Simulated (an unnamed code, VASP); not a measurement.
**Two plane-wave programs on AlAs**

```
As Al
1.0
     0.00000    2.83040    2.83040
     2.83040    0.00000    2.83040
     2.83040    2.83040    0.00000
As Al
1 1
Direct
  0.25000 0.25000 0.25000
  0.00000 0.00000 0.00000
```

Alike in both runs: functional RPBE; k mesh 8 × 8 × 8; occupations fermi-dirac, width 0.15 eV; non-collinear spin, spin-orbit coupling.

|  | VASP | unnamed code |
| --- | --- | --- |
| version | VASP 6.6.1 | unnamed code |
| potentials or method | VASP PAW PBE potentials, release 64 (As, Al) | unnamed-code PAW |
| plane-wave cutoff (eV) | 500 | 420 |
| valence electrons in the cell | 8 | 18 |
| task | single point | electron localisation function |

```tsv
	VASP	unnamed code	unnamed code less VASP
pressure (GPa)	4.3	4.2	-0.10
```

VASP's potentials were made for PBE, not for RPBE. VASP's potentials hold 8 valence electrons a cell and the unnamed code's 18, so a difference there can come from the potentials and not from the codes.

Cost of the runs:

|  | VASP | unnamed code |
| --- | --- | --- |
| wall time | not given | 9.9 s |
| run on | 1 core | 1 thread |
| processor | Intel Xeon Platinum 8259CL (Skylake/Cascade Lake) | Arm Neoverse V2 |
| launch command | `mpirun -np 1 vasp_ncl > vasp.out` | `dft run input.yaml --threads 1 --pin off --max-ram 2560MiB --backend cpu --events-out ev --progress --plain --runs-dir out` |

Each run was timed once on a host shared with other jobs, which can slow it. A time includes anything else that the run computed. The unnamed code was a development build. These times show the scale of the cost.
